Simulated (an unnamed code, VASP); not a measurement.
## Two plane-wave programs on CsSi2N3

Contents of INCAR:

```
SYSTEM = CsSi2N3
PREC = Accurate
ENCUT = 520
EDIFF = 1E-7
ISMEAR = 0
SIGMA = 0.1
LREAL = .FALSE.
LASPH = .TRUE.
NELM = 150
ALGO = Normal
ISIF = 2
LWAVE = .FALSE.
LCHARG = .TRUE.
ISPIN = 2
MAGMOM = 0 0 0 1 1 1
LORBIT = 11
GGA = PE
LELF = .TRUE.
LVHAR = .TRUE.
NBANDS = 29
```

Contents of KPOINTS:

```
regular mesh
0
G
  6 6 4
  0 0 0
```

Contents of POSCAR:

```
CsSi2N3
1.0
    5.6269051400      0.0000000000      0.0000000000
   -2.8134525700      4.8730427900      0.0000000000
    0.0000000000      0.0000000000      4.2404264700
Cs Si N
1 2 3
Direct
    0.0000000000      0.0000000000      0.0000000000
    0.6666666700      0.3333333300      0.0000000000
    0.3333333300      0.6666666700      0.0000000000
    0.5000000000      0.0000000000      0.5000000000
    0.5000000000      0.5000000000      0.5000000000
    0.0000000000      0.5000000000      0.5000000000
```

Input for the unnamed code:

```yaml
crystal:
  lattice:
    - [5.62690514, 0.0, 0.0]
    - [-2.81345257, 4.87304279, 0.0]
    - [0.0, 0.0, 4.24042647]
  atoms:
    - { symbol: Cs, position: [0.0, 0.0, 0.0] }
    - { symbol: Si, position: [0.66666667, 0.33333333, 0.0] }
    - { symbol: Si, position: [0.33333333, 0.66666667, 0.0] }
    - { symbol: "N", position: [0.5, 0.0, 0.5], spin: 1.0 }
    - { symbol: "N", position: [0.5, 0.5, 0.5], spin: 1.0 }
    - { symbol: "N", position: [0.0, 0.5, 0.5], spin: 1.0 }
basis:
  ecutwfc: 420
kpoints:
  mp_grid: { grid: [6, 6, 4] }
hamiltonian:
  xc: pbe
scf:
  occupations: { method: gaussian, width: 0.1 }
  lower_state_search: "off"
output:
  forces: true
  stress: true
  eigenvalues: true
  populations: true
magnetization:
  spin_polarized: true
```

Change from the starting cell: species swapped into the NdAl3Ni2 type (P6/mmm, No. 191).

Alike in both runs: task single point; functional PBE; k mesh 6 × 6 × 4; occupations gaussian, width 0.1 eV; collinear spin.

```csv
,VASP,unnamed code
version,VASP 6.6.1,unnamed code
potentials or method,"VASP PAW PBE potentials, release 64 (Cs_sv, Si, N)","scalar-relativistic, plane waves, PAW"
plane-wave cutoff (eV),520,420
valence electrons in the cell,32,32
```

|  | VASP | unnamed code | unnamed code less VASP |
| --- | --- | --- | --- |
| gap on the k mesh at the Fermi level (eV) | none | none | - |
| pressure (GPa) | -12.8 | -12.9 | -0.07 |
| traceless stress, the component that is largest in VASP (GPa) | -16.09 | -16.00 | +0.095 |
| net moment per atom (μB) | 0.13 | 0.13 | 0.000 |
| size of the moment on the site where the two differ most (μB) | 0.20 | 0.26 | +0.063 |

Site moments also hang on the region over which each program counts them. A gap of «none» marks a metal or a gap that the smearing closes.

The k mesh is coarse, so the values compare programs but aren't converged. Spin-orbit coupling is off throughout.

How long it took:

|  | unnamed code | VASP |
| --- | --- | --- |
| wall time | 20 s | not given |
| run on | 1 thread | 1 core |
| processor | Arm Neoverse V1 | Intel Xeon 8259CL |
| launch command | `dft run input.yaml --threads 1 --pin off --max-ram 2560MiB --backend cpu --events-out ev --progress --plain --runs-dir out` | `mpirun -np 1 vasp_std > vasp.out` |

Each time is that of a single run on a host shared with other jobs, which can slow it. A time includes anything else that the run computed. The unnamed code was a development build.
